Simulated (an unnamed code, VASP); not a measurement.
Mg3Cd2Te3: VASP beside the unnamed code

```
Mg Cd Te
1.0
     6.32213    0.00000    0.00000
    -3.16106    5.47512    0.00000
     0.00000    0.00000    5.05357
Mg Cd Te
3 2 3
Direct
  0.65333 0.82667 0.00000
  0.17333 0.82667 0.00000
  0.17333 0.34667 0.00000
  0.00000 0.00000 0.50000
  0.66667 0.33333 0.00000
  0.01255 0.50627 0.50000
  0.49373 0.50627 0.50000
  0.49373 0.98745 0.50000
```

Change from the starting cell: species swapped into the Mn3Fe3Ge2 type (P-6m2, No. 187).

Alike in both runs: task relaxation of cell and atoms; functional PBE; k mesh 3 × 3 × 3; occupations gaussian, width 0.2 eV; no spin polarisation.

```csv
,VASP,unnamed code
version,VASP 6.6.1,unnamed code
potentials or method,"VASP PAW PBE potentials, release 64 (Mg, Cd, Te), cutoff 600 eV","scalar-relativistic, plane waves, PAW"
valence electrons in the cell,48,118
```

The unnamed code gave:

| Quantity | Value |
| --- | --- |
| gap on the k mesh at the Fermi level, each at its own relaxed structure (eV) | none |
| relaxed volume (Å³/atom) | 28.09 |
| relaxed length of the cell vector where the two differ most in proportion (Å) | 4.012 |

Task: Which values does VASP return?

Result: gap on the k mesh at the Fermi level, each at its own relaxed structure (eV): none; relaxed volume (Å³/atom): 28.20; relaxed length of the cell vector where the two differ most in proportion (Å): 4.017.

A gap of «none» marks a metal or a gap that the smearing closes. VASP's potentials hold 48 valence electrons a cell and the unnamed code's 118, so a difference there can come from the potentials and not from the codes.

The k mesh is coarse, so the values compare programs but aren't converged. Neither program's run includes spin-orbit coupling. Noted on VASP's run: the volume moved by over 15 %.

Time and hardware:

- unnamed code: 88 s of wall time on 1 thread of an Intel Xeon Platinum 8375C (Ice Lake), started by `dft run input.yaml --threads 1 --pin off --max-ram 2560MiB --backend cpu --events-out ev --progress --plain --runs-dir out`.

Each run was timed once on a shared host, so it is rough. The unnamed code's time covers its whole relaxation, of 12 steps. The unnamed code was a development build. These times show the scale of the cost.
